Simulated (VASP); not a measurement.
# AlN (Fm-3m) in VASP: single point with PBE

Aim: the single point of AlN with PBE.

All numbers are computed with VASP 6.6.1; they aren't measurements. Logs are shortened: lines on timing, memory, paths and dates and some standing lists are left out, and cuts for length are marked.

### Step 1. The cell of the first run

Symmetry: Fm-3m, No. 225, cubic system. The conventional cell has a = 4.071 Å, b = 4.071 Å, c = 4.071 Å, α = 90.00°, β = 90.00°, γ = 90.00°. Al (site symmetry m-3m) has 6 N at 2.04 Å within 2.7 Å. Within 2.7 Å of N (site symmetry m-3m) lie 6 Al at 2.04 Å.

### Step 2. Single point, PBE

INCAR

```
SYSTEM = AlN
  PREC = Accurate
  ENCUT = 600
  EDIFF = 1E-6
  ISMEAR = 0
  SIGMA = 0.05
  LREAL = .False.
  LASPH = .True.
  NELM = 120
  ALGO = Normal
  ISIF = 2
  LWAVE = .False.
  LCHARG = .False.
  GGA = PE
  NBANDS = 16
  ISYM = 0
  GGA_COMPAT = .False.
```

KPOINTS

```
Automatic mesh
0
Gamma
  12 12 8
  0.5 0.5 0.5
```

POSCAR

```
AlN
1.0
    0.0000000000     -2.0352630592     -2.0352630592
   -2.0352630592      0.0000000000     -2.0352630592
    2.0352630592      2.0352630592     -4.0705261183
Al N
2 2
Direct
    0.7500000000      0.7500000000      0.7500000000
    0.2500000000      0.2500000000      0.2500000000
    0.5000000000      0.5000000000      0.5000000000
    0.0000000000      1.0000000000      0.0000000000
```

Potentials or basis: VASP PAW PBE potentials, release 64 (Al, N).

On the command line:

```sh
cat potpaw_PBE.64/Al/POTCAR potpaw_PBE.64/N/POTCAR > POTCAR
mpirun -np 1 vasp_std > vasp.out
```

OUTCAR:

```text
SYSTEM = AlN
   PREC = Accurate
   ENCUT = 600
   EDIFF = 1E-6
   ISMEAR = 0
   LREAL = .False.
   LASPH = .True.
   NELM = 120
   ISIF = 2
   GGA = PE
   ISYM = 0

 ion  position               nearest neighbor table
   1  0.750  0.750  0.750-   3 2.04   4 2.04   3 2.04   3 2.04   4 2.04   4 2.04   2 2.88   2 2.88
                             2 2.88   2 2.88   2 2.88   2 2.88
   2  0.250  0.250  0.250-   3 2.04   4 2.04   4 2.04   4 2.04   3 2.04   3 2.04   1 2.88   1 2.88
                             1 2.88   1 2.88   1 2.88   1 2.88
   3  0.500  0.500  0.500-   1 2.04   2 2.04   2 2.04   2 2.04   1 2.04   1 2.04
   4  0.000  0.000  0.000-   1 2.04   2 2.04   1 2.04   1 2.04   2 2.04   2 2.04

IMPORTANT INFORMATION: All symmetrisations will be switched off!
NOSYMM: (Re-)initialisation of all symmetry stuff for point group C_1.

----------------------------------------------------------------------------------------

                                     Primitive cell

  volume of cell :      33.7226

  direct lattice vectors                    reciprocal lattice vectors
     0.000000000 -2.035263059 -2.035263059     0.122834244 -0.368502733 -0.122834244
    -2.035263059  0.000000000 -2.035263059    -0.368502733  0.122834244 -0.122834244
     2.035263059  2.035263059 -4.070526118     0.122834244  0.122834244 -0.122834244

  length of vectors
     2.878296621  2.878296621  4.985355987     0.407395100  0.407395100  0.212755152

  position of ions in fractional coordinates (direct lattice)
     0.750000000  0.750000000  0.750000000
     0.250000000  0.250000000  0.250000000
     0.500000000  0.500000000  0.500000000
     0.000000000  0.000000000  0.000000000

  ion indices of the primitive-cell ions
   primitive index   ion index
                 1           1
                 2           2
                 3           3
                 4           4

----------------------------------------------------------------------------------------

 KPOINTS: Automatic mesh

Automatic generation of k-mesh.
 Grid dimensions read from file:
 generate k-points for:   12   12    8

 Generating k-lattice:

  Cartesian coordinates                     Fractional coordinates (reciprocal lattice)
     0.010236187 -0.030708561 -0.010236187     0.083333333  0.000000000  0.000000000
    -0.030708561  0.010236187 -0.010236187     0.000000000  0.083333333  0.000000000
     0.015354281  0.015354281 -0.015354281     0.000000000  0.000000000  0.125000000

  Length of vectors
     0.033949592  0.033949592  0.026594394

  Shift w.r.t. Gamma in fractional coordinates (k-lattice)
     0.500000000  0.500000000  0.500000000

 -----------------------------------------------------------------------------
|                                                                             |
|           W    W    AA    RRRRR   N    N  II  N    N   GGGG   !!!           |
|           W    W   A  A   R    R  NN   N  II  NN   N  G    G  !!!           |
|           W    W  A    A  R    R  N N  N  II  N N  N  G       !!!           |
|           W WW W  AAAAAA  RRRRR   N  N N  II  N  N N  G  GGG   !            |
|           WW  WW  A    A  R   R   N   NN  II  N   NN  G    G                |
|           W    W  A    A  R    R  N    N  II  N    N   GGGG   !!!           |
|                                                                             |
|     Your reciprocal lattice and k-lattice belong to different lattice       |
|     classes:                                                                |
|                                                                             |
|        The reciprocal lattice is rhombohedral (trigonal),                   |
|        whereas your k-lattice is base-centered monoclinic.                  |
|                                                                             |
|     Results are often still useful ...                                      |
|                                                                             |
 -----------------------------------------------------------------------------

 WARNING: IBZKPT: internal override: KBLOWUP is changed to .FALSE.
      ... skipping the blow-up phase ...

 Subroutine IBZKPT returns following result:
 ===========================================

 Found    576 irreducible k-points:

 Following reciprocal coordinates:
            Coordinates               Weight
  0.041667  0.041667  0.062500      2.000000
  0.125000  0.041667  0.062500      2.000000
  0.208333  0.041667  0.062500      2.000000
  0.291667  0.041667  0.062500      2.000000
  0.375000  0.041667  0.062500      2.000000
  0.458333  0.041667  0.062500      2.000000
[... 16 lines left out ...]
 -0.125000  0.125000  0.062500      2.000000
 -0.041667  0.125000  0.062500      2.000000
 [... further k-points ...]
   k-points           NKPTS =    576   k-points in BZ     NKDIM =    576   number of bands    NBANDS=     16
   number of dos      NEDOS =    301   number of ions     NIONS =      4
   total plane-waves  NPLWV =  23040
   dimension x,y,z NGX =    24 NGY =   24 NGZ =   40
   dimension x,y,z NGXF=    48 NGYF=   48 NGZF=   80
   ions per type =               2   2
   NGX,Y,Z   is equivalent  to a cutoff of  13.86, 13.86, 13.34 a.u.
   NGXF,Y,Z  is equivalent  to a cutoff of  27.72, 27.72, 26.68 a.u.
 SYSTEM =  AlN
   PREC   = accura    normal or accurate (medium, high low for compatibility)
   ISTART =      0    job   : 0-new  1-cont  2-samecut
   ICHARG =      2    charge: 1-file 2-atom 10-const
   ISPIN  =      1    spin polarized calculation?
   LNONCOLLINEAR =      F non collinear calculations
   LSORBIT =      F    spin-orbit coupling
   LASPH  =      T    aspherical Exc in radial PAW
   ENCUT  =  600.0 eV  44.10 Ry    6.64 a.u.   5.75  5.75  9.96*2*pi/ulx,y,z
   NELM   =    120;   NELMIN=  2; NELMDL= -5     # of ELM steps
   EDIFF  = 0.1E-05   stopping-criterion for ELM
   LREAL  =      F    real-space projection
   EDIFFG = 0.1E-04   stopping-criterion for IOM
   NSW    =      0    number of steps for IOM
   IBRION =     -1    ionic relax: 0-MD 1-quasi-New 2-CG
   NFREE  =      0    steps in history (QN), initial steepest desc. (CG)
   ISIF   =      2    stress and relaxation
   ISYM   =      0    0-nonsym 1-usesym 2-fastsym
   POTIM  = 0.5000    time-step for ionic-motion
   TEBEG  =    0.0;   TEEND  =   0.0 temperature during run
   PSTRESS=    0.0 pullay stress
   NELECT =      16.0000    total number of electrons
   NUPDOWN=      -1.0000    fix difference up-down
   EMIN   =  10.00;   EMAX   =-10.00  energy-range for DOS
   EFERMI =   0.00;   METHOD = LEGACY
   ISMEAR =     0;   SIGMA  =   0.05  broadening in eV -4-tet -1-fermi 0-gaus
   EFERMI_NEDOS =   21; number of points for ismear=-14 and -15
   IALGO  =     38    algorithm
   IMIX   =      4    mixing-type and parameters
     AMIX     =   0.40;   BMIX     =  1.00
     AMIX_MAG =   1.60;   BMIX_MAG =  1.00
  volume/ion in A,a.u.               =       8.43        56.89
  Fermi-wavevector in a.u.,A,eV,Ry     =   1.276853  2.412903 22.182312  1.630354
  Thomas-Fermi vector in A             =   2.409486
   LORBIT       =      0    0 simple, 1 ext, 2 COOP (PROOUT), +10 PAW based schemes
   GGA     = PE    functional components
   LHFCALC =     F    Hartree Fock is set to
   AEXX    =    0.0000 exact exchange contribution
   IVDW    =     0    specifies the selected vdW correction
   LEPSILON=     F    determine dielectric tensor
   LRPA    =     F    only Hartree local field effects (RPA)
 non-spin polarized calculation
 Gauss-broadening in eV      SIGMA  =   0.05
  energy-cutoff  :      600.00
  volume of cell :       33.72
 maximum number of plane-waves:      1145
   NGX = 11   NGY = 11   NGZ = 19

 number of electron      15.9999999 magnetization

 Free energy of the ion-electron system (eV)
  ---------------------------------------------------
  ext. energy  EPLUGINS =         0.00000000
  ---------------------------------------------------
  free energy    TOTEN  =       -29.09540501 eV

  energy without entropy =      -29.09540501  energy(sigma->0) =      -29.09540501

 E-fermi :   9.9846     XC(G=0): -12.1914

 val. band max:        9.6879355736   @ k =  -0.0417  -0.0417   0.0625
 cond. band min:      14.2065652999   @ k =  -0.4583  -0.4583   0.0625
 fundamental gap:      4.5186297263
 Fermi energy:         9.9846074272

 k-point     1 :       0.0417    0.0417    0.0625
  band No.  band energies     occupation
      1      -7.6305      2.00000
      2      -4.4851      2.00000
      3       1.5884      2.00000
      4       8.5016      2.00000
      5       8.6489      2.00000
      6       9.5435      2.00000
[... 8 lines left out ...]
     15      21.8904      0.00000
     16      22.6993      0.00000

 k-point     2 :       0.1250    0.0417    0.0625
  band No.  band energies     occupation
      1      -7.4504      2.00000
      2      -4.3512      2.00000
      3       1.7611      2.00000
      4       7.7375      2.00000
      5       8.4495      2.00000
      6       8.6955      2.00000
[... 8 lines left out ...]
     15      22.1946      0.00000
     16      22.5755      0.00000

 k-point     3 :       0.2083    0.0417    0.0625
  band No.  band energies     occupation
      1      -7.0243      2.00000
      2      -4.1063      2.00000
      3       2.2239      2.00000
      4       6.3713      2.00000
      5       7.2923      2.00000
      6       8.1291      2.00000
[... 8 lines left out ...]
     15      22.1808      0.00000
     16      22.6288      0.00000

 k-point     4 :       0.2917    0.0417    0.0625
  band No.  band energies     occupation
      1      -6.3804      2.00000
      2      -3.8128      2.00000
      3       2.9468      2.00000
      4       4.9001      2.00000
      5       5.7704      2.00000
      6       7.8023      2.00000
[... 8 lines left out ...]
     15      22.8069      0.00000
     16      22.8306      0.00000
[... 324 lines left out ...]
 k-point    22 :      -0.2083    0.1250    0.0625
  band No.  band energies     occupation
      1      -6.1885      2.00000
      2      -3.7892      2.00000
      3       3.1772      2.00000
      4       4.8691      2.00000
      5       5.6299      2.00000
      6       7.2925      2.00000
[... 8 lines left out ...]
     15      22.7237      0.00000
     16      22.9106      0.00000

 k-point    23 :      -0.1250    0.1250    0.0625
  band No.  band energies     occupation
      1      -6.8306      2.00000
      2      -4.0485      2.00000
      3       2.4683      2.00000
      4       6.0900      2.00000
      5       6.8394      2.00000
      6       7.7863      2.00000
[... 8 lines left out ...]
     15      22.3608      0.00000
     16      22.8369      0.00000

 k-point    24 :      -0.0417    0.1250    0.0625
  band No.  band energies     occupation
      1      -7.2612      2.00000
      2      -4.2549      2.00000
      3       1.9788      2.00000
      4       7.1400      2.00000
      5       7.9403      2.00000
      6       8.2636      2.00000
[... 8 lines left out ...]
     15      22.3172      0.00000
     16      22.3276      0.00000

 [... further k-points ...]
[... 5 lines left out ...]
  --------------------------------------------------------------------------------------
  -------------------------------------------------------------------------------------
  Total       -0.0864989     -0.0864955     -0.0865055     -0.0000533      0.0000370      0.0000366
  in kB       -4.1095977     -4.1094405     -4.1099125     -0.0025332      0.0017596      0.0017370
  external PRESSURE =      -4.1096502 kB  Pullay stress =       0.0000000 kB

 VOLUME and BASIS-vectors are now :
 -----------------------------------------------------------------------------
  energy-cutoff  :      600.00
  volume of cell :       33.72
      direct lattice vectors                 reciprocal lattice vectors
     0.000000000 -2.035263059 -2.035263059     0.122834244 -0.368502733 -0.122834244
    -2.035263059  0.000000000 -2.035263059    -0.368502733  0.122834244 -0.122834244
     2.035263059  2.035263059 -4.070526118     0.122834244  0.122834244 -0.122834244

 POSITION                                       TOTAL-FORCE (eV/Angst)
 -----------------------------------------------------------------------------------
      0.00000      0.00000     -6.10579         0.000000      0.000000     -0.000000
      0.00000      0.00000     -2.03526         0.000000      0.000000     -0.000000
      0.00000      0.00000     -4.07053        -0.000000     -0.000000      0.000000
      0.00000      0.00000      0.00000        -0.000000      0.000000      0.000000
 -----------------------------------------------------------------------------------
    total drift:                               -0.000000     -0.000000      0.000000

  FREE ENERGIE OF THE ION-ELECTRON SYSTEM (eV)
  ---------------------------------------------------
  free  energy   TOTEN  =       -29.0954050073 eV

  energy  without entropy=      -29.0954050073  energy(sigma->0) =      -29.09540501
```

It took 9.3 min on 1 thread of Oxide Virtual Turin-like, shared host; peak memory 0.38 GiB.

Results:

```
Free energy            : -29.0954 eV
Pressure               : -0.4 GPa
Band gap on the k mesh : 4.52 eV
```

Caveat: a shifted mesh leaves out Γ, where band edges can lie. A k mesh can miss the band edges.
